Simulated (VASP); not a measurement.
# CoSi in VASP: further runs

The runs below take CoSi through single point, with PBEsol.

All numbers are computed with VASP 6.6.1; they aren't measurements. Logs are shortened: lines on timing, memory, paths and dates and some standing lists are left out, and cuts for length are marked.

### Step 1. The cell of the first run

Symmetry: P2_13, No. 198, cubic system. The conventional cell has a = 4.386 Å, b = 4.386 Å, c = 4.386 Å, α = 90.00°, β = 90.00°, γ = 90.00°. Co (site symmetry 3) has 7 Si at 2.30 to 2.40 Å and 6 Co at 2.70 Å within 3.0 Å. Within 3.0 Å of Si (site symmetry 3) lie 7 Co at 2.30 to 2.40 Å and 6 Si at 2.71 Å.

### Step 2. Single point, PBEsol, collinear spin, ferromagnetic start

INCAR

```
ALGO     = Normal         # electronic algorithm
EDIFF    = 1E-7           # SCF threshold, eV
ENCUT    = 520            # plane-wave cutoff, eV
GGA      = PS             # functional
ISIF     = 2              # what is computed and relaxed
ISMEAR   = -1             # smearing method
ISPIN    = 2              # spin polarisation
LASPH    = T              # aspherical terms in the spheres
LCHARG   = F              # write CHGCAR
LMAXMIX  = 4              # l up to which the mixer works
LORBIT   = 11             # projections on sites
LREAL    = F              # projectors in reciprocal space
LWAVE    = F              # write WAVECAR
MAGMOM   = 2 2 2 2 0 0 0 0 # initial moments
NBANDS   = 40             # bands
NELM     = 150            # most SCF steps
PREC     = Accurate       # precision mode
SIGMA    = 0.05           # smearing width, eV
```

KPOINTS

```
k-points
0
Gamma
  6 6 6
```

POSCAR

```
CoSi
1.0
    4.3858849354      0.0000000000      0.0000000000
    0.0000000000      4.3858849354      0.0000000000
    0.0000000000      0.0000000000      4.3858849354
Co Si
4 4
Direct
    0.8543704669      0.6456295331      0.3543704669
    0.6456295331      0.3543704669      0.8543704669
    0.3543704669      0.8543704669      0.6456295331
    0.1456295331      0.1456295331      0.1456295331
    0.1566697698      0.3433302302      0.6566697698
    0.3433302302      0.6566697698      0.1566697698
    0.6566697698      0.1566697698      0.3433302302
    0.8433302302      0.8433302302      0.8433302302
```

Potentials or basis: VASP PAW PBE potentials, release 64 (Co, Si).

Run with:

```bash
cat potpaw_PBE.64/Co/POTCAR potpaw_PBE.64/Si/POTCAR > POTCAR
mpirun -np 1 vasp_std > vasp.out
```

OUTCAR:

```text
EDIFF = 1E-7
   ENCUT = 520
   GGA = PS
   ISIF = 2
   ISMEAR = -1
   ISPIN = 2
   LASPH = T
   LORBIT = 11
   LREAL = F
   NELM = 150
   PREC = Accurate

 ion  position               nearest neighbor table
   1  0.854  0.646  0.354-   5 2.30   6 2.31   7 2.31   8 2.31   7 2.40   8 2.40   6 2.40   2 2.70
                             2 2.70   3 2.70   4 2.70   3 2.70   4 2.70
   2  0.646  0.354  0.854-   6 2.30   5 2.31   7 2.31   8 2.31   5 2.40   7 2.40   8 2.40   1 2.70
                             1 2.70   3 2.70   3 2.70   4 2.70   4 2.70
   3  0.354  0.854  0.646-   7 2.30   6 2.31   5 2.31   8 2.31   6 2.40   5 2.40   8 2.40   1 2.70
                             4 2.70   2 2.70   2 2.70   1 2.70   4 2.70
   4  0.146  0.146  0.146-   8 2.30   6 2.31   7 2.31   5 2.31   6 2.40   5 2.40   7 2.40   2 2.70
                             3 2.70   1 2.70   3 2.70   1 2.70   2 2.70
   5  0.157  0.343  0.657-   1 2.30   2 2.31   3 2.31   4 2.31   3 2.40   4 2.40   2 2.40   8 2.71
                             6 2.71   6 2.71   8 2.71   7 2.71   7 2.71
   6  0.343  0.657  0.157-   2 2.30   1 2.31   3 2.31   4 2.31   1 2.40   3 2.40   4 2.40   8 2.71
                             5 2.71   5 2.71   7 2.71   7 2.71   8 2.71
   7  0.657  0.157  0.343-   3 2.30   2 2.31   1 2.31   4 2.31   2 2.40   1 2.40   4 2.40   8 2.71
                             8 2.71   5 2.71   6 2.71   6 2.71   5 2.71
   8  0.843  0.843  0.843-   4 2.30   2 2.31   3 2.31   1 2.31   2 2.40   1 2.40   3 2.40   5 2.71
                             6 2.71   7 2.71   7 2.71   5 2.71   6 2.71

  LATTYP: Found a simple cubic cell.
 ALAT       =     4.3858849354

  Lattice vectors:

 A1 = (   4.3858849354,   0.0000000000,   0.0000000000)
 A2 = (   0.0000000000,   4.3858849354,   0.0000000000)
 A3 = (   0.0000000000,   0.0000000000,   4.3858849354)

Analysis of symmetry for initial positions (statically):
=====================================================================
 Subroutine PRICEL returns:
 Original cell was already a primitive cell.

 Routine SETGRP: Setting up the symmetry group for a
 simple cubic supercell.

 Subroutine GETGRP returns: Found 12 space group operations
 (whereof  3 operations were pure point group operations)
 out of a pool of 48 trial point group operations.

The static configuration has the point symmetry C_3 .
 The point group associated with its full space group is T   .

Analysis of symmetry for dynamics (positions and initial velocities):
=====================================================================
 Subroutine PRICEL returns:
 Original cell was already a primitive cell.

 Routine SETGRP: Setting up the symmetry group for a
 simple cubic supercell.

[... 177 lines left out ...]
  free energy    TOTEN  =       -59.82955967 eV

  energy without entropy =      -59.81665633  energy(sigma->0) =      -59.82310800

 E-fermi :  12.5040     XC(G=0): -13.1291

 val. band max:       12.4669251191   @ k =   0.0000   0.0000   0.0000
 cond. band min:      12.5591207492   @ k =   0.5000   0.5000   0.3333
 fundamental gap:      0.0921956301
 Fermi energy:        12.5039775122

 spin component 1

 k-point     1 :       0.0000    0.0000    0.0000
  band No.  band energies     occupation
      1      -1.4554      1.00000
      2       4.1577      1.00000
      3       4.1577      1.00000
      4       4.1577      1.00000
      5       6.8344      1.00000
      6       6.8344      1.00000
[... 973 lines left out ...]
     37      20.3986      0.00000
     38      20.3986      0.00000
 Fermi energy:        12.5039775122

 spin component 2

 k-point     1 :       0.0000    0.0000    0.0000
  band No.  band energies     occupation
      1      -1.4554      1.00000
      2       4.1576      1.00000
      3       4.1576      1.00000
      4       4.1576      1.00000
      5       6.8344      1.00000
      6       6.8344      1.00000
[... 973 lines left out ...]
     37      20.3986      0.00000
     38      20.3986      0.00000
 [bands above 38 left out]

------------------------ aborting loop because EDIFF is reached ----------------------------------------

  FORCE on cell =-STRESS in cart. coord.  units (eV):
  Direction    XX          YY          ZZ          XY          YZ          ZX
  --------------------------------------------------------------------------------------
  -------------------------------------------------------------------------------------
  Total        0.0927858      0.0927858      0.0927858      0.0000000      0.0000000      0.0000000
  in kB        1.7620594      1.7620594      1.7620594      0.0000000      0.0000000      0.0000000
  external PRESSURE =       1.7620594 kB  Pullay stress =       0.0000000 kB

 VOLUME and BASIS-vectors are now :
 -----------------------------------------------------------------------------
  energy-cutoff  :      520.00
  volume of cell :       84.37
      direct lattice vectors                 reciprocal lattice vectors
     4.385884935  0.000000000  0.000000000     0.228004158  0.000000000  0.000000000
     0.000000000  4.385884935  0.000000000     0.000000000  0.228004158  0.000000000
     0.000000000  0.000000000  4.385884935     0.000000000  0.000000000  0.228004158

 POSITION                                       TOTAL-FORCE (eV/Angst)
 -----------------------------------------------------------------------------------
      3.74717      2.83166      1.55423        -0.004763      0.004763     -0.004763
      2.83166      1.55423      3.74717         0.004763     -0.004763     -0.004763
      1.55423      3.74717      2.83166        -0.004763     -0.004763      0.004763
      0.63871      0.63871      0.63871         0.004763      0.004763      0.004763
      0.68714      1.50581      2.88008         0.000303     -0.000303      0.000303
      1.50581      2.88008      0.68714        -0.000303      0.000303      0.000303
      2.88008      0.68714      1.50581         0.000303      0.000303     -0.000303
      3.69875      3.69875      3.69875        -0.000303     -0.000303     -0.000303
 -----------------------------------------------------------------------------------
    total drift:                                0.000000      0.000000      0.000000

  FREE ENERGIE OF THE ION-ELECTRON SYSTEM (eV)
  ---------------------------------------------------
  free  energy   TOTEN  =       -59.8295596734 eV

  energy  without entropy=      -59.8166563313  energy(sigma->0) =      -59.82310800

 total charge

# of ion       s       p       d       tot
------------------------------------------
    1        0.452   0.653   7.599   8.704
    2        0.452   0.653   7.599   8.704
    3        0.452   0.653   7.599   8.704
    4        0.452   0.653   7.599   8.704
    5        0.725   0.903   0.000   1.628
    6        0.725   0.903   0.000   1.628
    7        0.725   0.903   0.000   1.628
    8        0.725   0.903   0.000   1.628
--------------------------------------------------
tot          4.707   6.223  30.395  41.325

 magnetization (x)

# of ion       s       p       d       tot
------------------------------------------
    1       -0.000  -0.000  -0.000  -0.000
    2       -0.000  -0.000  -0.000  -0.000
    3       -0.000  -0.000  -0.000  -0.000
    4       -0.000  -0.000  -0.000  -0.000
    5        0.000   0.000   0.000   0.000
    6        0.000   0.000   0.000   0.000
    7        0.000   0.000   0.000   0.000
    8        0.000   0.000   0.000   0.000
--------------------------------------------------
tot         -0.000  -0.000  -0.000  -0.000
```

Wall time 2.3 min (1 thread of Intel Xeon Platinum 8488C (Sapphire Rapids), shared host); peak memory 0.3 GiB.

What came out:

- Free energy: -59.8296 eV
- Pressure: 0.2 GPa
- Largest force: 0.008 eV/Å
- Band gap on the k mesh: zero (filled and empty bands overlap)
- Net moment: 0.00 μB per cell
- Valence electrons inside the program's atomic spheres: Co 8.70; Si 1.63

Forces on the atoms (eV/Å):
```
Co  -0.005  0.005 -0.005
Co   0.005 -0.005 -0.005
Co  -0.005 -0.005  0.005
Co   0.005  0.005  0.005
Si   0.000  0.000  0.000
Si   0.000  0.000  0.000
Si   0.000  0.000  0.000
Si   0.000  0.000  0.000
```

Levels at points of the mesh, in eV from the Fermi level:
Spin up:
| k point | band 24 | band 25 | band 26 | band 27 | band 28 | band 29 |
| --- | --- | --- | --- | --- | --- | --- |
| (0.00, 0.00, 0.00) | -0.84 | -0.04 | -0.04 | -0.04 | 2.62 | 2.62 |
| (0.50, 0.00, 0.00) | -0.71 | -0.54 | -0.54 | 1.01 | 1.01 | 1.57 |
| (0.50, 0.50, 0.00) | -1.07 | -0.07 | -0.07 | 0.59 | 0.59 | 2.10 |
| (0.50, 0.50, 0.50) | -1.31 | -0.26 | -0.26 | -0.26 | -0.26 | 5.59 |
Spin down:
| k point | band 22 | band 23 | band 24 | band 25 | band 26 | band 27 | band 28 | band 29 | band 30 | band 31 |
| --- | --- | --- | --- | --- | --- | --- | --- | --- | --- | --- |
| (0.00, 0.00, 0.00) | -0.98 | -0.84 | -0.84 | -0.04 | -0.04 | -0.04 | 2.62 | 2.62 | 2.62 | 2.98 |
| (0.50, 0.00, 0.00) | -1.12 | -0.71 | -0.71 | -0.54 | -0.54 | 1.01 | 1.01 | 1.57 | 1.57 | 4.36 |
| (0.50, 0.50, 0.00) | -1.58 | -1.07 | -1.07 | -0.07 | -0.07 | 0.59 | 0.59 | 2.10 | 2.10 | 2.59 |
| (0.50, 0.50, 0.50) | -1.31 | -1.31 | -1.31 | -0.26 | -0.26 | -0.26 | -0.26 | 5.59 | 5.59 | 5.59 |

Caveat: the moments typed at the start vanished in this run; the PAW data sets were made with another functional, which shifts forces and pressure a little.

### Step 3. Single point, PBEsol, collinear spin, ferromagnetic start

This run uses another cell than the first one, of 10.93 Å³/atom.

INCAR

```
ALGO     = Normal         # electronic algorithm
EDIFF    = 1E-6           # SCF threshold, eV
ENCUT    = 690            # plane-wave cutoff, eV
GGA      = PS             # functional
GGA_COMPAT= False        
ISIF     = 2              # what is computed and relaxed
ISMEAR   = -1             # smearing method
ISPIN    = 2              # spin polarisation
LASPH    = True           # aspherical terms in the spheres
LCHARG   = False          # write CHGCAR
LMAXMIX  = 4              # l up to which the mixer works
LORBIT   = 11             # projections on sites
LREAL    = False          # projectors in reciprocal space
LWAVE    = False          # write WAVECAR
MAGMOM   = 1.5 1.5 1.5 1.5 0 0 0 0 # initial moments
NBANDS   = 56             # bands
NELM     = 200            # most SCF steps
NUPDOWN  = 6.0            # fixed moment
PREC     = Accurate       # precision mode
SIGMA    = 0.05           # smearing width, eV
```

KPOINTS

```
k-points
0
Gamma
  5 5 5
```

POSCAR

```
CoSi
1.0
    4.4380000000      0.0000000000      0.0000000000
    0.0000000000      4.4380000000      0.0000000000
    0.0000000000      0.0000000000      4.4380000000
Co Si
4 4
Direct
    0.8600000000      0.6400000000      0.3600000000
    0.6400000000      0.3600000000      0.8600000000
    0.3600000000      0.8600000000      0.6400000000
    0.1400000000      0.1400000000      0.1400000000
    0.1570000000      0.3430000000      0.6570000000
    0.3430000000      0.6570000000      0.1570000000
    0.6570000000      0.1570000000      0.3430000000
    0.8430000000      0.8430000000      0.8430000000
```

Potentials or basis: VASP PAW PBE potentials, release 64 (Co_sv, Si).

Run with:

```bash
cat potpaw_PBE.64/Co_sv/POTCAR potpaw_PBE.64/Si/POTCAR > POTCAR
mpirun -np 1 vasp_std > vasp.out
```

It took 2.7 min on 1 thread of Intel Xeon Platinum 8375C at 2.90GHz (Ice Lake), shared host; peak memory 0.34 GiB.

It converged, with:

| Property | Result |
| --- | --- |
| Free energy | -56.8028 eV |
| Pressure | 7.7 GPa |
| Largest force | 0.244 eV/Å |
| Net moment | 6.00 μB per cell |
| Site moments | Co +1.33; Si +0.07 μB |
| Valence electrons inside the program's atomic spheres | Co 15.19; Si 1.65 |

Forces in eV/Å, atoms in the order of the input:
```
Co  -0.044  0.044 -0.044
Co   0.044 -0.044 -0.044
Co  -0.044 -0.044  0.044
Co   0.044  0.044  0.044
Si  -0.141  0.141 -0.141
Si   0.141 -0.141 -0.141
Si  -0.141 -0.141  0.141
Si   0.141  0.141  0.141
```

Caveat: the cell stands under pressure; the PAW data sets were made with another functional, which shifts forces and pressure a little; the total moment is fixed, so each spin has its own Fermi level and the state may be an excited one.

[end of part 1 of 2]

The gap in the log of VASP goes by the Fermi energy; the results here count the filled bands.